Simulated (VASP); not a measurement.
Sc3BBr, 5 atoms in the cell. It takes space group Pm-3m (No. 221, cubic). Conventional cell: a = 4.654 Å, b = 4.654 Å, c = 4.654 Å, α = 90.00°, β = 90.00°, γ = 90.00°. Within 3.1 Å of Sc (site symmetry 4/mmm) lie 2 B at 2.33 Å. Within 4.3 Å of Br (site symmetry m-3m) lie 12 Sc at 3.29 Å and 8 B at 4.03 Å. Within 3.1 Å of B (site symmetry m-3m) lie 6 Sc at 2.33 Å. 

- Program: VASP 6.6.1
- Task: single point
- Functional: PBE
- Potentials or basis: VASP PAW PBE potentials, release 64 (Sc_sv, Br, B)
- Cutoff: 500 eV
- k mesh: 7 × 7 × 7
- Occupations: fermi-dirac, width 0.1 eV
- Spin: no spin polarisation
- Dipole correction: no
- Further INCAR settings: ALGO = Normal; EDIFF = 1e-06; NBANDS = 30

Potentials or basis: VASP PAW PBE potentials, release 64 (Sc_sv, Br, B).

The run is started by

```bash
$ cat potpaw_PBE.64/Sc_sv/POTCAR potpaw_PBE.64/Br/POTCAR potpaw_PBE.64/B/POTCAR > POTCAR
$ mpirun -np 1 vasp_std > vasp.out
```

Hardware: 1 thread of Intel Xeon 8481C (shared host).

**Question.** How long does it take, and how much memory?

**Answer.** Wall time 63 s on 1 thread of Intel Xeon 8481C (shared host), peak memory 0.22 GiB. Counts: scf iterations 15, k points 20.
